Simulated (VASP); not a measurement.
## MgSe: single point with PBE

MgSe:

```
CELL_PARAMETERS angstrom
0.00000 2.92880 2.92880
2.92880 0.00000 2.92880
2.92880 2.92880 0.00000
ATOMIC_POSITIONS crystal
Mg 0.00000 0.00000 0.00000
Se 0.25000 0.25000 0.25000
```

```yaml
Program: VASP 6.6.1
Task: single point
Functional: PBE
Potentials_or_basis: VASP PAW PBE potentials, release 64 (Mg, Se)
Cutoff: 600 eV
k_mesh: 5 × 5 × 5
Occupations: gaussian, width 0.01 eV
Spin: no spin polarisation
```

```
Pressure               : 3.6 GPa
Band gap on the k mesh : 2.84 eV, direct
```

Levels at points of the mesh, in eV from the valence-band top:
| k point | band 1 | band 2 | band 3 | band 4 | band 5 | band 6 | band 7 | band 8 |
| --- | --- | --- | --- | --- | --- | --- | --- | --- |
| (0.00, 0.00, 0.00) | -11.75 | 0.00 | 0.00 | 0.00 | 2.84 | 7.23 | 7.23 | 7.23 |

Run time: 8.4 s on 1 thread of Intel(R) Xeon(R) Platinum 8488C (Sapphire Rapids), on a shared host, peak memory 0.2 GiB.

As with any semilocal functional, this PBE gap is likely too small.
